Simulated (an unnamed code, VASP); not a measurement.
## One calculation of Bi2Se3, two programs

```
Se Bi
1.0
     4.14361    0.00000    0.00000
    -2.07180    3.58847    0.00000
     0.00000    0.00000   31.48205
Se Bi
6 4
Direct
  0.00000 0.00000 0.23804
  0.66667 0.33333 0.34918
  0.33333 0.66667 0.46026
  0.66667 0.33333 0.53974
  0.33333 0.66667 0.65082
  0.00000 0.00000 0.76196
  0.33333 0.66667 0.28788
  0.00000 0.00000 0.41025
  0.00000 0.00000 0.58975
  0.66667 0.33333 0.71212
```

Alike in both runs: task single point; functional PBE; dispersion D3(BJ); k mesh 9 × 9 × 1; occupations gaussian, width 0.05 eV; no spin polarisation.

|  | VASP | unnamed code |
| --- | --- | --- |
| version | VASP 6.6.1 | unnamed code |
| potentials or method | VASP PAW PBE potentials, release 64 (Se, Bi_d) | scalar-relativistic, plane waves, PAW |
| plane-wave cutoff (eV) | 520 | 420 |
| valence electrons in the cell | 96 | 156 |

```csv
,VASP,unnamed code,unnamed code less VASP
gap on the k mesh at the Fermi level (eV),0.51,0.51,+0.006
least direct gap on the mesh (eV),0.51,0.51,+0.006
rms of the force components (eV/Å),0.005,0.000,-0.0050
```

VASP's potentials hold 96 valence electrons a cell and the unnamed code's 156, so a difference there can come from the potentials and not from the codes.

Spin-orbit coupling is off throughout.

Run times:

|  | VASP | unnamed code |
| --- | --- | --- |
| wall time | not given | 53 s |
| run on | 1 core | 4 threads |
| processor | Intel Xeon Platinum 8488C (Sapphire Rapids) | Intel Xeon at 2.8 GHz (Skylake/Cascade Lake) |
| launch command | `mpirun -np 1 vasp_std > vasp.out` | `dft run input.yaml --threads 4 --pin off --max-ram 9216MiB --backend cpu --events-out ev --progress --plain --runs-dir out` |

Each time is that of a single run on a host shared with other jobs, which can slow it. A time includes anything else that the run computed. The unnamed code was a development build. These times show the scale of the cost.
